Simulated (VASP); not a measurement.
# TiO2 in VASP: a series of runs, part 2 of 2

VASP 6.6.1.

**4. Single point, PBE+D3(BJ)**

This run uses another cell than the first one.

INCAR reads:

```
ALGO = Normal
DIPOL = 0.5 0.5 0.500
EDIFF = 1E-6
ENCUT = 520
GGA = PE
GGA_COMPAT = F
IDIPOL = 3
ISIF = 2
ISMEAR = 0
IVDW = 12
LASPH = T
LCHARG = T
LDIPOL = T
LELF = T
LREAL = F
LVACPOTAV = T
LVHAR = T
LWAVE = F
NBANDS = 19
NELM = 120
NELMDL = -8
PREC = Accurate
SIGMA = 0.02
```

KPOINTS reads:

```
k-points
0
Gamma
  9 9 1
```

POSCAR reads:

```
TiO2
1.0
    3.0260000000      0.0000000000      0.0000000000
   -1.5130000000      2.6205928718      0.0000000000
    0.0000000000      0.0000000000     32.0000000000
Ti O
1 2
Direct
    0.0000000000      0.0000000000      0.5000000000
    0.3333333333      0.6666666667      0.5302812500
    0.6666666667      0.3333333333      0.4697187500
```

Potentials or basis: VASP PAW PBE potentials, release 64 (Ti_sv, O).

Started as:

```
$ cat potpaw_PBE.64/Ti_sv/POTCAR potpaw_PBE.64/O/POTCAR > POTCAR
$ mpirun -np 1 vasp_std > vasp.out
```

OUTCAR:

```text
EDIFF = 1E-6
   ENCUT = 520
   GGA = PE
   ISIF = 2
   ISMEAR = 0
   IVDW = 12
   LASPH = T
   LREAL = F
   NELM = 120
   NELMDL = -8
   PREC = Accurate
 IVDW          = 12

 ion  position               nearest neighbor table
   1  0.000  0.000  0.500-   2 2.00   3 2.00   2 2.00   3 2.00   3 2.00   2 2.00
   2  0.333  0.667  0.530-   1 2.00   1 2.00   1 2.00
   3  0.667  0.333  0.470-   1 2.00   1 2.00   1 2.00

  LATTYP: Found a hexagonal cell.
 ALAT       =     3.0260000000
 C/A-ratio  =    10.5750165235

  Lattice vectors:

 A1 = (   3.0260000000,   0.0000000000,   0.0000000000)
 A2 = (  -1.5130000000,   2.6205928718,   0.0000000000)
 A3 = (   0.0000000000,   0.0000000000,  32.0000000000)

Analysis of symmetry for initial positions (statically):
=====================================================================
 Subroutine PRICEL returns:
 Original cell was already a primitive cell.

 Routine SETGRP: Setting up the symmetry group for a
 hexagonal supercell.

 Subroutine GETGRP returns: Found 12 space group operations
 (whereof 12 operations were pure point group operations)
 out of a pool of 24 trial point group operations.

The static configuration has the point symmetry D_3d.

Analysis of symmetry for dynamics (positions and initial velocities):
=====================================================================
 Subroutine PRICEL returns:
 Original cell was already a primitive cell.

 Routine SETGRP: Setting up the symmetry group for a
 hexagonal supercell.

 Subroutine GETGRP returns: Found 12 space group operations
 (whereof 12 operations were pure point group operations)
 out of a pool of 24 trial point group operations.

The dynamic configuration has the point symmetry D_3d.

 Subroutine INISYM returns: Found 12 space group operations
 (whereof 12 operations are pure point group operations),
 and found     1 'primitive' translations

[... 107 lines left out ...]
   LORBIT       =      0    0 simple, 1 ext, 2 COOP (PROOUT), +10 PAW based schemes
   GGA     = PE    functional components
   LHFCALC =     F    Hartree Fock is set to
   AEXX    =    0.0000 exact exchange contribution
   IVDW    =    12    specifies the selected vdW correction
   LEPSILON=     F    determine dielectric tensor
   LRPA    =     F    only Hartree local field effects (RPA)
 non-spin polarized calculation
 Gauss-broadening in eV      SIGMA  =   0.02
  energy-cutoff  :      520.00
  volume of cell :      253.76
 maximum number of plane-waves:      6891
 NGX is ok and might be reduce to    24
   NGX = 11   NGY = 11   NGZ =119

 number of electron      24.0000010 magnetization

 dipolmoment           0.000000      0.000000     -0.000000 electrons x Angstroem

 Free energy of the ion-electron system (eV)
  ---------------------------------------------------
  ext. energy  EPLUGINS =         0.00000000
  ---------------------------------------------------
  free energy    TOTEN  =       -26.48232813 eV

  energy without entropy =      -26.48232813  energy(sigma->0) =      -26.48232813

 E-fermi :  -6.5666     XC(G=0):  -1.7772

 val. band max:       -6.7742510238   @ k =   0.2222   0.1111   0.0000
 cond. band min:      -4.1583910598   @ k =   0.0000   0.0000   0.0000
 fundamental gap:      2.6158599640
 Fermi energy:        -6.5665780895

 k-point     1 :       0.0000    0.0000    0.0000
  band No.  band energies     occupation
      1     -63.2232      2.00000
      2     -39.4750      2.00000
      3     -39.2132      2.00000
      4     -39.2132      2.00000
      5     -24.0470      2.00000
      6     -22.3634      2.00000
[... 241 lines left out ...]
      6     -22.8040      2.00000
[... 11 lines left out ...]
     18       6.7438      0.00000
     19       7.1359      0.00000

------------------------ aborting loop because EDIFF is reached ----------------------------------------

 vacuum level on the upper side and lower side of the slab       (xc-potential included)        -0.131        -0.131

 Edisp (eV)   -0.39095

 E8    (eV) :    -0.1628

  FORCE on cell =-STRESS in cart. coord.  units (eV):
  Direction    XX          YY          ZZ          XY          YZ          ZX
  --------------------------------------------------------------------------------------
  -------------------------------------------------------------------------------------
  Total      -1.83622    -1.83622    -0.67282     0.00000     0.00000    -0.00000
  in kB     -11.59356   -11.59356    -4.24805     0.00000     0.00000    -0.00000
  external pressure =       -9.15 kB  Pullay stress =        0.00 kB

 VOLUME and BASIS-vectors are now :
 -----------------------------------------------------------------------------
  energy-cutoff  :      520.00
  volume of cell :      253.76
      direct lattice vectors                 reciprocal lattice vectors
     3.026000000  0.000000000  0.000000000     0.330469266  0.190796520  0.000000000
    -1.513000000  2.620592872  0.000000000     0.000000000  0.381593040  0.000000000
     0.000000000  0.000000000 32.000000000     0.000000000  0.000000000  0.031250000

 POSITION                                       TOTAL-FORCE (eV/Angst)
 -----------------------------------------------------------------------------------
      0.00000      0.00000     16.00000         0.000000      0.000000      0.000000
     -0.00000      1.74706     16.96900        -0.000000      0.000000     -0.322211
      1.51300      0.87353     15.03100         0.000000     -0.000000      0.322211
 -----------------------------------------------------------------------------------
    total drift:                                0.000000      0.000000      0.000000

  FREE ENERGIE OF THE ION-ELECTRON SYSTEM (eV)
  ---------------------------------------------------
  free  energy   TOTEN  =       -26.8732789249 eV

  energy  without entropy=      -26.8732789249  energy(sigma->0) =      -26.87327892

 vacuum level on the upper side and lower side of the slab         1.546         1.546
```

OSZICAR:

```text
N       E                     dE             d eps       ncg     rms          rms(c)
DAV:   1     0.230142909876E+03    0.23014E+03   -0.11465E+04   552   0.984E+02
DAV:   2     0.213598071314E+01   -0.22801E+03   -0.21643E+03   634   0.276E+02
DAV:   3    -0.336502214653E+02   -0.35786E+02   -0.35633E+02   705   0.113E+02
[... 20 lines left out ...]
DAV:  24    -0.264823200460E+02   -0.19462E-04   -0.11087E-06   475   0.807E-03    0.241E-03
DAV:  25    -0.264823245166E+02   -0.44706E-05   -0.36896E-07   418   0.542E-03    0.676E-04
DAV:  26    -0.264823266140E+02   -0.20974E-05   -0.88854E-08   365   0.195E-03    0.832E-04
DAV:  27    -0.264823279256E+02   -0.13117E-05   -0.42569E-08   368   0.162E-03    0.118E-04
DAV:  28    -0.264823281321E+02   -0.20643E-06   -0.46037E-09   331   0.537E-04
   1 F= -.26873279E+02 E0= -.26873279E+02  d E =-.249729E-49
```

stdout:

```text
POSCAR found type information on POSCAR TiO
 POSCAR found :  2 types and       3 ions
 scaLAPACK will be used
 LDA part: xc-table for (Slater+PW92), standard interpolation
 POSCAR, INCAR and KPOINTS ok, starting setup
 FFT: planning ... GRIDC
 FFT: planning ... GRID_SOFT
 FFT: planning ... GRID
 WAVECAR not read
 entering main loop
```

It took 82 s on 1 thread of Intel Xeon 8481C, shared host; peak memory 0.39 GiB.

Results:

* Free energy: -26.8733 eV
* Largest force: 0.322 eV/Å
* Band gap on the k mesh: 2.62 eV (least direct gap 2.78 eV)
* Dispersion energy per atom: -0.130 eV
* Ionisation potential of the upper face: 8.32 eV

Forces in eV/Å, atoms in the order of the input:
```
Ti   0.000  0.000  0.000
O    0.000  0.000 -0.322
O    0.000  0.000  0.322
```

Levels at points of the mesh, in eV from the valence-band top:
| k point | band 8 | band 9 | band 10 | band 11 | band 12 | band 13 | band 14 | band 15 | band 16 | band 17 |
| --- | --- | --- | --- | --- | --- | --- | --- | --- | --- | --- |
| (0.00, 0.00, 0.00) | -3.50 | -3.47 | -0.56 | -0.17 | -0.17 | 2.62 | 2.62 | 4.25 | 6.65 | 6.65 |

**5. Single point, PBE+D3(BJ)**

This run uses another cell than the first one.

INCAR reads:

```
  PREC = Accurate
  ENCUT = 520
  EDIFF = 1E-6
  ISMEAR = 0
  SIGMA = 0.02
  LREAL = F
  LASPH = T
  NELM = 120
  ALGO = Normal
  ISIF = 2
  LWAVE = F
  LCHARG = F
  LDIPOL = T
  IDIPOL = 3
  DIPOL = 0.5 0.5 0.500
  GGA = PE
  IVDW = 12
  NBANDS = 19
  GGA_COMPAT = F
  NELMDL = -8
```

KPOINTS reads:

```
regular mesh
0
Gamma
  9 9 1
```

POSCAR reads:

```
TiO2
1.0
    2.9770000000      0.0000000000      0.0000000000
   -1.4885000000      2.5781576271      0.0000000000
    0.0000000000      0.0000000000     32.0000000000
Ti O
1 2
Direct
    0.0000000000      0.0000000000      0.5000000000
    0.3333333333      0.6666666667      0.5289687500
    0.6666666667      0.3333333333      0.4710312500
```

Potentials or basis: VASP PAW PBE potentials, release 64 (Ti_sv, O).

Started as:

```
$ cat potpaw_PBE.64/Ti_sv/POTCAR potpaw_PBE.64/O/POTCAR > POTCAR
$ mpirun -np 1 vasp_std > vasp.out
```

OUTCAR:

```text
PREC = Accurate
   ENCUT = 520
   EDIFF = 1E-6
   ISMEAR = 0
   LREAL = F
   LASPH = T
   NELM = 120
   ISIF = 2
   GGA = PE
   IVDW = 12
   NELMDL = -8
 IVDW          = 12

 ion  position               nearest neighbor table
   1  0.000  0.000  0.500-   2 1.95   3 1.95   3 1.95   2 1.95   3 1.95   2 1.95
   2  0.333  0.667  0.529-   1 1.95   1 1.95   1 1.95
   3  0.667  0.333  0.471-   1 1.95   1 1.95   1 1.95

  LATTYP: Found a hexagonal cell.
 ALAT       =     2.9770000000
 C/A-ratio  =    10.7490762513

  Lattice vectors:

[... 448 lines left out ...]

  FORCE on cell =-STRESS in cart. coord.  units (eV):
  Direction    XX          YY          ZZ          XY          YZ          ZX
  --------------------------------------------------------------------------------------
  -------------------------------------------------------------------------------------
  Total       1.32138     1.32138     1.66060     0.00000     0.00000    -0.00000
  in kB       8.61984     8.61984    10.83272     0.00000     0.00000    -0.00000
  external pressure =        9.36 kB  Pullay stress =        0.00 kB

 VOLUME and BASIS-vectors are now :
 -----------------------------------------------------------------------------
  energy-cutoff  :      520.00
  volume of cell :      245.61
      direct lattice vectors                 reciprocal lattice vectors
     2.977000000  0.000000000  0.000000000     0.335908633  0.193936940  0.000000000
    -1.488500000  2.578157627  0.000000000     0.000000000  0.387873879  0.000000000
     0.000000000  0.000000000 32.000000000     0.000000000  0.000000000  0.031250000

 POSITION                                       TOTAL-FORCE (eV/Angst)
 -----------------------------------------------------------------------------------
      0.00000      0.00000     16.00000        -0.000000      0.000000      0.000000
     -0.00000      1.71877     16.92700        -0.000000      0.000000      0.923186
      1.48850      0.85939     15.07300         0.000000     -0.000000     -0.923186
 -----------------------------------------------------------------------------------
    total drift:                                0.000000      0.000000      0.000000

  FREE ENERGIE OF THE ION-ELECTRON SYSTEM (eV)
  ---------------------------------------------------
  free  energy   TOTEN  =       -26.8580589777 eV

  energy  without entropy=      -26.8580589777  energy(sigma->0) =      -26.85805898

 vacuum level on the upper side and lower side of the slab         1.557         1.557
```

OSZICAR:

```text
N       E                     dE             d eps       ncg     rms          rms(c)
DAV:   1     0.235616643140E+03    0.23562E+03   -0.11391E+04   552   0.975E+02
DAV:   2     0.220243935437E+01   -0.23341E+03   -0.22175E+03   634   0.277E+02
DAV:   3    -0.336246758849E+02   -0.35827E+02   -0.35680E+02   710   0.115E+02
[... 20 lines left out ...]
DAV:  24    -0.264514586334E+02   -0.28043E-04   -0.11322E-06   505   0.807E-03    0.105E-03
DAV:  25    -0.264514735087E+02   -0.14875E-04   -0.46956E-07   480   0.431E-03    0.875E-04
DAV:  26    -0.264514773129E+02   -0.38043E-05   -0.76452E-08   439   0.156E-03    0.758E-04
DAV:  27    -0.264514788491E+02   -0.15362E-05   -0.57022E-08   372   0.158E-03    0.432E-04
DAV:  28    -0.264514795596E+02   -0.71045E-06   -0.11378E-08   359   0.871E-04
   1 F= -.26858059E+02 E0= -.26858059E+02  d E =-.342920E-12
```

stdout:

```text
POSCAR found type information on POSCAR TiO
 POSCAR found :  2 types and       3 ions
 scaLAPACK will be used
 LDA part: xc-table for (Slater+PW92), standard interpolation
 POSCAR, INCAR and KPOINTS ok, starting setup
 FFT: planning ... GRIDC
 FFT: planning ... GRID_SOFT
 FFT: planning ... GRID
 WAVECAR not read
 entering main loop
```

Wall time 94 s (1 thread of Intel Xeon 8481C, shared host); peak memory 0.39 GiB.

What came out:

* Free energy: -26.8581 eV
* Largest force: 0.923 eV/Å
* Band gap on the k mesh: 2.78 eV (least direct gap 2.96 eV)
* Dispersion energy per atom: -0.136 eV

Forces in eV/Å, atoms in the order of the input:
```
Ti   0.000  0.000  0.000
O    0.000  0.000  0.923
O    0.000  0.000 -0.923
```

**6. Summary**

| cell | gap on the mesh (eV) | largest force (eV/Å) |
| --- | --- | --- |
| a = 2.828, b = 2.828, c = 32.000 Å, angles 90.0, 90.0, 120.0°, 3 atoms, atomic positions A | 3.22 | 1.61 |
| a = 3.126, b = 3.126, c = 32.000 Å, angles 90.0, 90.0, 120.0°, 3 atoms, atomic positions A | 2.33 | 0.95 |
| a = 3.026, b = 3.026, c = 32.000 Å, angles 90.0, 90.0, 120.0°, 3 atoms, atomic positions A | 2.62 | 0.32 |
| a = 2.977, b = 2.977, c = 32.000 Å, angles 90.0, 90.0, 120.0°, 3 atoms, atomic positions B | 2.78 | 0.92 |

Alike in all rows: task single point; level PBE+D3(BJ); potentials or basis VASP PAW PBE potentials, release 64 (Ti_sv, O); no spin polarisation; k mesh 9 × 9 × 1; cutoff (eV) 520; smearing gaussian 0.02 eV.

Total energies depend on the potentials used, so only differences within one code and one set of settings carry meaning.
